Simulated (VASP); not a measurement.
Write the native input for VASP 6.6.1 that does the following.

* Task: single point
* Functional: PBE
* Potentials or basis: VASP PAW PBE potentials, release 64 (Si, S, H)
* Cutoff: 400 eV
* k mesh: 9 × 9 × 1
* Occupations: gaussian, width 0.03 eV
* Spin: no spin polarisation
* Dipole correction: yes
* Further INCAR settings: ALGO = Normal; EDIFF = 1e-06; NBANDS = 40; NELMDL = -8

The structure of Si5HS lies in POSCAR:

```
Si5HS
1.0
    3.8678262877      0.0000000000      0.0000000000
   -1.9339130936      3.3496358637      0.0000000000
    0.0000000000      0.0000000000     32.1217460230
Si S H
10 2 2
Direct
    0.0000000000      0.0000000000      0.2910800675
    0.6666670000      0.3333330000      0.3156590672
    0.6666670000      0.3333330000      0.3893960664
    0.3333330000      0.6666670000      0.4139750661
    0.3333330000      0.6666670000      0.4877120653
    0.0000000000      0.0000000000      0.5122910650
    0.0000000000      0.0000000000      0.5860249339
    0.6666670000      0.3333330000      0.6106039336
    0.6666670000      0.3333330000      0.6843409328
    0.3333330000      0.6666670000      0.7089199325
    0.3333330000      0.6666670000      0.7758527823
    0.0000000000      0.0000000000      0.2241472177
    0.6694390977      0.6666670000      0.7820790939
   -0.3361060977      0.0000000000      0.2179209061
```

The input as run:

INCAR

```
  PREC = Accurate
  ENCUT = 400
  EDIFF = 1E-6
  ISMEAR = 0
  SIGMA = 0.03
  LREAL = F
  LASPH = T
  NELM = 120
  ALGO = Normal
  ISIF = 2
  LWAVE = F
  LCHARG = T
  LDIPOL = T
  IDIPOL = 3
  DIPOL = 0.5 0.5 0.500
  GGA = PE
  LELF = T
  LVHAR = T
  LVACPOTAV = T
  NBANDS = 40
  GGA_COMPAT = F
  NELMDL = -8
```

KPOINTS

```
Automatic mesh
0
Gamma
  9 9 1
```

Potentials or basis: VASP PAW PBE potentials, release 64 (Si, S, H).

The run is started by

```console
$ cat potpaw_PBE.64/Si/POTCAR potpaw_PBE.64/S/POTCAR potpaw_PBE.64/H/POTCAR > POTCAR
$ mpirun -np 1 vasp_std > vasp.out
```

It gave:

```json
{
  "Largest force": "1.177 eV/Å",
  "Band gap on the k mesh": "0.64 eV (least direct gap 1.30 eV)"
}
```

Wall time 19 min on 1 thread of Intel(R) Xeon(R) Platinum 8259CL CPU @ 2.50GHz (Skylake/Cascade Lake), on a shared host, peak memory 0.64 GiB.
